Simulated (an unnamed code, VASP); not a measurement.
**WF3 in VASP and in the unnamed code**

The input INCAR:

```
ALGO     = Normal         # electronic algorithm
EDIFF    = 1E-7           # SCF threshold, eV
EDIFFG   = -0.08          # ionic threshold
ENCUT    = 600            # plane-wave cutoff, eV
GGA      = PE             # functional
GGA_COMPAT= F            
IBRION   = 2              # ionic algorithm
ISIF     = 3              # what is computed and relaxed
ISMEAR   = 0              # smearing method
LASPH    = T              # aspherical terms in the spheres
LCHARG   = F              # write CHGCAR
LREAL    = F              # projectors in reciprocal space
LWAVE    = F              # write WAVECAR
NELM     = 120            # most SCF steps
NELMIN   = 4            
NSW      = 36             # ionic steps
PREC     = Accurate       # precision mode
SIGMA    = 0.2            # smearing width, eV
```

File KPOINTS:

```
k-points
0
Gamma
  5 5 5
```

The input POSCAR:

```
WF3
1.0
    3.6831339500      0.0000000000      0.0000000000
    0.0000000000      3.6831339500      0.0000000000
    0.0000000000      0.0000000000      3.6831339500
W F
1 3
Direct
    0.0000000000      0.0000000000      0.0000000000
    0.5000000000      0.0000000000      0.5000000000
    0.0000000000      0.5000000000      0.5000000000
    0.5000000000      0.5000000000      0.0000000000
```

Input for the unnamed code:

```yaml
crystal:
  lattice:
    - [3.68313395, 0.0, 0.0]
    - [0.0, 3.68313395, 0.0]
    - [0.0, 0.0, 3.68313395]
  atoms:
    - { symbol: W, position: [0.0, 0.0, 0.0] }
    - { symbol: F, position: [0.5, 0.0, 0.5] }
    - { symbol: F, position: [0.0, 0.5, 0.5] }
    - { symbol: F, position: [0.5, 0.5, 0.0] }
basis:
  ecutwfc: 420
kpoints:
  mp_grid: { grid: [5, 5, 5] }
hamiltonian:
  xc: pbe
scf:
  occupations: { method: gaussian, width: 0.2 }
  lower_state_search: "off"
output:
  forces: true
  stress: true
  eigenvalues: true
relax:
  adjacent_minimum: "off"
  f_tol: 0.08
  max_steps: 16
  cell: { stress_tol: 0.8 }
```

Change from the starting cell: species swapped into the PrSn3 type (Pm-3m, No. 221).

Alike in both runs: task relaxation of cell and atoms; functional PBE; k mesh 5 × 5 × 5; occupations gaussian, width 0.2 eV; no spin polarisation.

```csv
,VASP,unnamed code
version,VASP 6.6.1,unnamed code
potentials or method,"VASP PAW PBE potentials, release 64 (W_sv, F)","scalar-relativistic, plane waves, PAW"
plane-wave cutoff (eV),600,420
valence electrons in the cell,35,35
```

|  | VASP | unnamed code | unnamed code less VASP |
| --- | --- | --- | --- |
| gap on the k mesh at the Fermi level, each at its own relaxed structure (eV) | none | none | - |
| relaxed volume (Å³/atom) | 9.84 | 9.84 | -0.006 |
| relaxed length of the cell vector where the two differ most in proportion (Å) | 3.402 | 3.401 | -0.0007 |

A gap of «none» marks a metal or a gap that the smearing closes.

Neither program's run includes spin-orbit coupling. Noted on VASP's run: the volume moved by over 15 %.

Time and hardware:

- unnamed code: 3.9 s of wall time on 1 thread of an Intel Xeon 6975P-C (Granite Rapids), started by `dft run input.yaml --threads 1 --pin off --max-ram 2560MiB --backend cpu --events-out ev --progress --plain --runs-dir out`.

Each run was timed once on a shared host, so it is rough. The unnamed code's time covers its whole relaxation, of 7 steps. The unnamed code was a development build.
